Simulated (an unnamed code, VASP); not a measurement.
One calculation of Ga, two programs

```
CELL_PARAMETERS angstrom
2.26150 -3.83050 0.00000
2.26150 3.83050 0.00000
0.00000 0.00000 4.52400
ATOMIC_POSITIONS crystal
Ga 0.34510 0.65490 0.41900
Ga 0.15490 0.84510 0.91900
Ga 0.65490 0.34510 0.58100
Ga 0.84510 0.15490 0.08100
```

Alike in both runs: task relaxation of cell and atoms; functional PBEsol; k mesh 7 × 7 × 6; occupations fermi-dirac, width 0.05 eV; no spin polarisation.

|  | VASP | unnamed code |
| --- | --- | --- |
| version | VASP 6.6.1 | unnamed code |
| potentials or method | VASP PAW PBE potentials, release 64 (Ga_d), cutoff 600 eV | all-electron LAPW, scalar-relativistic |

```tsv
	VASP	unnamed code	unnamed code less VASP
relaxed volume (Å³/atom)	19.00	19.03	+0.027
relaxed length of the cell vector where the two differ most in proportion (Å)	4.537	4.534	-0.0031
```

VASP's potentials were made for PBE, not for PBEsol. The unnamed code ran all-electron here, and VASP with PAW potentials.

Time and hardware:

|  | VASP | unnamed code |
| --- | --- | --- |
| wall time | not given | 52 s |
| run on | 1 core | 2 threads |
| processor | Intel Xeon Platinum 8259CL (Skylake/Cascade Lake) | AMD EPYC 9R45 (Zen 5) |
| launch command | `mpirun -np 1 vasp_std > vasp.out` | `dft run input.yaml --threads 2 --pin off --max-ram 8192MiB --backend cpu --events-out ev --progress --plain --runs-dir out` |

Each run was timed once on a host shared with other jobs, which can slow it. The unnamed code's time covers its whole relaxation, of 7 steps. The unnamed code was a development build.
